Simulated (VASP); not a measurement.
A run of VASP 6.6.1 is set up as follows.

The input INCAR:

```
PREC = Accurate
ENCUT = 500
EDIFF = 1E-6
ISMEAR = 0
SIGMA = 0.1
LREAL = False
LASPH = True
NELM = 120
ALGO = Normal
ISIF = 2
LWAVE = False
LCHARG = True
GGA = PS
LELF = True
LVHAR = True
NBANDS = 16
GGA_COMPAT = False
```

File KPOINTS:

```
Automatic mesh
0
Gamma
  12 12 12
```

Contents of POSCAR:

```
InAs
1.0
   -0.0327519013      3.0413728895      3.0413728895
    3.0413728895     -0.0327519013      3.0413728895
    3.0413728895      3.0413728895     -0.0327519013
In As
1 1
Direct
   -0.0008813323     -0.0008813323     -0.0008813323
    0.2508813323      0.2508813323      0.2508813323
```

Potentials or basis: VASP PAW PBE potentials, release 64 (In_d, As).

Command:

```sh
$ cat potpaw_PBE.64/In_d/POTCAR potpaw_PBE.64/As/POTCAR > POTCAR
$ mpirun -np 1 vasp_std > vasp.out
```

Problem. Predict the pressure.

Solution. -0.7 GPa.

Stress tensor (GPa, compression positive):
```
-0.67  0.38  0.38
 0.38 -0.67  0.38
 0.38  0.38 -0.67
```

Caveat: the cell differs from its parent crystal (strained cell); the PAW data sets were made with another functional, which shifts forces and pressure a little.

Timing: the PBEsol single point behind this (2 atoms in its input) took 2.6 min of wall time on one MPI rank of Intel Xeon 8259CL. The host was shared with other jobs, which can slow a run.
